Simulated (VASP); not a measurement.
# HfZr3Te8 (P2/m) in VASP: single point with PBE

Aim: the single point of HfZr3Te8 with PBE.

All numbers are computed with VASP 6.6.1; they aren't measurements. Logs are shortened: lines on timing, memory, paths and dates and some standing lists are left out, and cuts for length are marked.

## (1) The cell of the first run

It takes space group P2/m (No. 10, monoclinic). Conventional cell: a = 6.889 Å, b = 7.943 Å, c = 7.078 Å, α = 90.00°, β = 90.01°, γ = 90.00°. Within 3.8 Å of Zr (site symmetry 2) lie 6 Te at 2.91 to 2.92 Å. Within 3.8 Å of Zr (site symmetry 2/m) lie 6 Te at 2.92 Å. Within 3.8 Å of Hf (site symmetry 2/m) lie 6 Te at 2.90 Å. Te (site symmetry m) has 3 Zr at 2.91 to 2.92 Å within 3.8 Å. Te (site symmetry 1) has 1 Hf at 2.90 Å and 2 Zr at 2.92 Å within 3.8 Å. Within 3.8 Å of Te (site symmetry m) lie 1 Hf at 2.90 Å and 2 Zr at 2.92 Å.

## (2) Single point, PBE

INCAR reads:

```
SYSTEM = HfZr3Te8
ALGO = Normal ; EDIFF = 1E-7
ENCUT = 520 ; GGA = PE
ISIF = 2 ; ISMEAR = 0
LASPH = .True. ; LCHARG = .False.
LREAL = .False. ; LWAVE = .False.
NBANDS = 59 ; NELM = 60
PREC = Accurate ; SIGMA = 0.2
```

KPOINTS reads:

```
k-points
0
Gamma
  4 4 4
  0 0 0
```

POSCAR reads:

```
HfZr3Te8
1.0
   -6.8890257000      0.0000000000      0.0000000000
    0.0018447000      0.0000000000     -7.0777610000
    0.0000000000     -7.9434951000      0.0000000000
Zr Hf Te
3 1 8
Direct
    0.0000000000      0.0000000000      0.7495850000
    0.0000000000      0.0000000000      0.2504150000
    0.5000000000      0.0000000000      0.5000000000
    0.5000000000      0.0000000000      0.0000000000
    0.8331870000      0.7456720000      0.5000000000
    0.3340310000      0.7470260000      0.7515110000
    0.8307810000      0.7472440000      0.0000000000
    0.3340310000      0.7470260000      0.2484890000
    0.6659690000      0.2529740000      0.7515110000
    0.1692190000      0.2527560000      0.0000000000
    0.6659690000      0.2529740000      0.2484890000
    0.1668130000      0.2543280000      0.5000000000
```

Potentials or basis: VASP PAW PBE potentials, release 64 (Zr_sv, Hf_pv, Te).

The run is started by

```
cat potpaw_PBE.64/Zr_sv/POTCAR potpaw_PBE.64/Hf_pv/POTCAR potpaw_PBE.64/Te/POTCAR > POTCAR
mpirun -np 1 vasp_std > vasp.out
```

OUTCAR:

```text
SYSTEM = HfZr3Te8
   EDIFF = 1E-7
   ENCUT = 520
   GGA = PE
   ISIF = 2
   ISMEAR = 0
   LASPH = .True.
   LREAL = .False.
   NELM = 60
   PREC = Accurate

 ion  position               nearest neighbor table
   1  0.000  0.000  0.750-   5 2.91  12 2.91   9 2.92   6 2.92  10 2.92   7 2.92
   2  0.000  0.000  0.250-   5 2.91  12 2.91  11 2.92   8 2.92   7 2.92  10 2.92
   3  0.500  0.000  0.500-   6 2.92   8 2.92   9 2.92  11 2.92   5 2.92  12 2.92
   4  0.500  0.000  0.000-   7 2.90  10 2.90   8 2.90   9 2.90   6 2.90  11 2.90
   5  0.833  0.746  0.500-   1 2.91   2 2.91   3 2.92
   6  0.334  0.747  0.752-   4 2.90   1 2.92   3 2.92
   7  0.831  0.747  0.000-   4 2.90   2 2.92   1 2.92
   8  0.334  0.747  0.248-   4 2.90   2 2.92   3 2.92
   9  0.666  0.253  0.752-   4 2.90   1 2.92   3 2.92
  10  0.169  0.253  0.000-   4 2.90   2 2.92   1 2.92
  11  0.666  0.253  0.248-   4 2.90   2 2.92   3 2.92
  12  0.167  0.254  0.500-   1 2.91   2 2.91   3 2.92

  LATTYP: Found a simple monoclinic cell.
 ALAT       =     6.8890257000
 B/A-ratio  =     1.1530650989
 C/A-ratio  =     1.0273965505
 COS(beta)  =    -0.0002606333

  Lattice vectors:

 A1 = (  -6.8890257000,   0.0000000000,   0.0000000000)
 A2 = (   0.0000000000,   7.9434951000,   0.0000000000)
 A3 = (   0.0018447000,   0.0000000000,  -7.0777610000)

Analysis of symmetry for initial positions (statically):
=====================================================================
 Subroutine PRICEL returns:
 Original cell was already a primitive cell.

 Routine SETGRP: Setting up the symmetry group for a
 simple monoclinic supercell.

 Subroutine GETGRP returns: Found  4 space group operations
 (whereof  4 operations were pure point group operations)
 out of a pool of  4 trial point group operations.

The static configuration has the point symmetry C_2h.

Analysis of symmetry for dynamics (positions and initial velocities):
=====================================================================
 Subroutine PRICEL returns:
 Original cell was already a primitive cell.

 Routine SETGRP: Setting up the symmetry group for a
 simple monoclinic supercell.

 Subroutine GETGRP returns: Found  4 space group operations
 (whereof  4 operations were pure point group operations)
 out of a pool of  4 trial point group operations.

The dynamic configuration has the point symmetry C_2h.

 Subroutine INISYM returns: Found  4 space group operations
[... 127 lines left out ...]
   PSTRESS=    0.0 pullay stress
   NELECT =      94.0000    total number of electrons
   NUPDOWN=      -1.0000    fix difference up-down
   EMIN   =  10.00;   EMAX   =-10.00  energy-range for DOS
   EFERMI =   0.00;   METHOD = LEGACY
   ISMEAR =     0;   SIGMA  =   0.20  broadening in eV -4-tet -1-fermi 0-gaus
   EFERMI_NEDOS =   21; number of points for ismear=-14 and -15
   IALGO  =     38    algorithm
   IMIX   =      4    mixing-type and parameters
     AMIX     =   0.40;   BMIX     =  1.00
     AMIX_MAG =   1.60;   BMIX_MAG =  1.00
  volume/ion in A,a.u.               =      32.28       217.81
  Fermi-wavevector in a.u.,A,eV,Ry     =   1.021164  1.929721 14.187839  1.042777
  Thomas-Fermi vector in A             =   2.154774
   LORBIT       =      0    0 simple, 1 ext, 2 COOP (PROOUT), +10 PAW based schemes
   GGA     = PE    functional components
   LHFCALC =     F    Hartree Fock is set to
   AEXX    =    0.0000 exact exchange contribution
   IVDW    =     0    specifies the selected vdW correction
   LEPSILON=     F    determine dielectric tensor
   LRPA    =     F    only Hartree local field effects (RPA)
 non-spin polarized calculation
 Gauss-broadening in eV      SIGMA  =   0.20
  energy-cutoff  :      520.00
  volume of cell :      387.32
 maximum number of plane-waves:     10474
 NGX is ok and might be reduce to    54
   NGX = 25   NGY = 27   NGZ = 29

 number of electron      94.0000003 magnetization

 Free energy of the ion-electron system (eV)
  ---------------------------------------------------
  ext. energy  EPLUGINS =         0.00000000
  ---------------------------------------------------
  free energy    TOTEN  =       -71.17837697 eV

  energy without entropy =      -71.12261381  energy(sigma->0) =      -71.15049539

 E-fermi :   5.4863     XC(G=0):  -9.1981

 val. band max:        5.4770381786   @ k =   0.5000   0.2500   0.0000
 cond. band min:       5.4932860267   @ k =   0.0000   0.2500   0.0000
 fundamental gap:      0.0162478481
 Fermi energy:         5.4863032208

 k-point     1 :       0.0000    0.0000    0.0000
  band No.  band energies     occupation
      1     -44.1672      2.00000
      2     -44.1586      2.00000
      3     -44.1561      2.00000
      4     -26.0363      2.00000
      5     -26.0332      2.00000
      6     -25.9838      2.00000
[... 1477 lines left out ...]
     58       7.6378      0.00000
     59       7.6386      0.00000

 [... further k-points ...]

------------------------ aborting loop because EDIFF is reached ----------------------------------------

  FORCE on cell =-STRESS in cart. coord.  units (eV):
  Direction    XX          YY          ZZ          XY          YZ          ZX
  --------------------------------------------------------------------------------------
  -------------------------------------------------------------------------------------
  Total       -0.5031128      0.0692195      0.0696794      0.0000000      0.0000000      0.0319490
  in kB       -2.0811848      0.2863347      0.2882368      0.0000000      0.0000000      0.1321609
  external PRESSURE =      -0.5022044 kB  Pullay stress =       0.0000000 kB

 VOLUME and BASIS-vectors are now :
 -----------------------------------------------------------------------------
  energy-cutoff  :      520.00
  volume of cell :      387.32
      direct lattice vectors                 reciprocal lattice vectors
    -6.889025700  0.000000000  0.000000000    -0.145158408  0.000000000 -0.000037833
     0.001844700  0.000000000 -7.077761000     0.000000000  0.000000000 -0.141287619
     0.000000000 -7.943495100  0.000000000     0.000000000 -0.125889169  0.000000000

 POSITION                                       TOTAL-FORCE (eV/Angst)
 -----------------------------------------------------------------------------------
      0.00000     -5.95432      0.00000         0.000000      0.001949      0.000000
      0.00000     -1.98917      0.00000         0.000000     -0.001949      0.000000
     -3.44451     -3.97175      0.00000         0.000000     -0.000000      0.000000
     -3.44451      0.00000      0.00000         0.000000     -0.000000      0.000000
     -5.73847     -3.97175     -5.27769         0.002395     -0.000000      0.017915
     -2.29977     -5.96962     -5.28727        -0.009479     -0.016604      0.004127
     -5.72189      0.00000     -5.28881         0.016316     -0.000000      0.006429
     -2.29977     -1.97387     -5.28727        -0.009479      0.016604      0.004127
     -4.58741     -5.96962     -1.79049         0.009479     -0.016604     -0.004127
     -1.16529      0.00000     -1.78895        -0.016316     -0.000000     -0.006429
     -4.58741     -1.97387     -1.79049         0.009479      0.016604     -0.004127
     -1.14871     -3.97175     -1.80007        -0.002395     -0.000000     -0.017915
 -----------------------------------------------------------------------------------
    total drift:                                0.000000     -0.000000     -0.000000

  FREE ENERGIE OF THE ION-ELECTRON SYSTEM (eV)
  ---------------------------------------------------
  free  energy   TOTEN  =       -71.1783769696 eV

  energy  without entropy=      -71.1226138057  energy(sigma->0) =      -71.15049539
```

stdout:

```text
POSCAR found type information on POSCAR ZrHfTe
 POSCAR found :  3 types and      12 ions
 scaLAPACK will be used
 LDA part: xc-table for (Slater+PW92), standard interpolation
 POSCAR, INCAR and KPOINTS ok, starting setup
 FFT: planning ... GRIDC
 FFT: planning ... GRID_SOFT
 FFT: planning ... GRID
 WAVECAR not read
 entering main loop
```

It took 8.8 min on 1 thread of Intel Xeon 6975P-C (Granite Rapids), shared host; peak memory 0.8 GiB.

What came out:

```yaml
Free_energy: -71.1784 eV
Pressure: -0.1 GPa
Largest_force: 0.020 eV/Å
Band_gap_on_the_k_mesh: zero (band 47 reaches 5.95 eV, above the bottom of band 48 at 5.32 eV)
```

Forces in eV/Å, atoms in the order of the input:
```
Zr   0.000  0.002  0.000
Zr   0.000 -0.002  0.000
Zr   0.000  0.000  0.000
Hf   0.000  0.000  0.000
Te   0.002  0.000  0.018
Te  -0.009 -0.017  0.004
Te   0.016  0.000  0.006
Te  -0.009  0.017  0.004
Te   0.009 -0.017 -0.004
Te  -0.016  0.000 -0.006
Te   0.009  0.017 -0.004
Te  -0.002  0.000 -0.018
```

Stress tensor (GPa, compression positive):
```
-0.21  0.00  0.01
 0.00  0.03  0.00
 0.01  0.00  0.03
```

Caveat: spin-orbit coupling is left out, which moves the levels of the heavy elements; this functional lacks dispersion, which binds the layers, so the pressure and a relaxed spacing across them are unreliable.
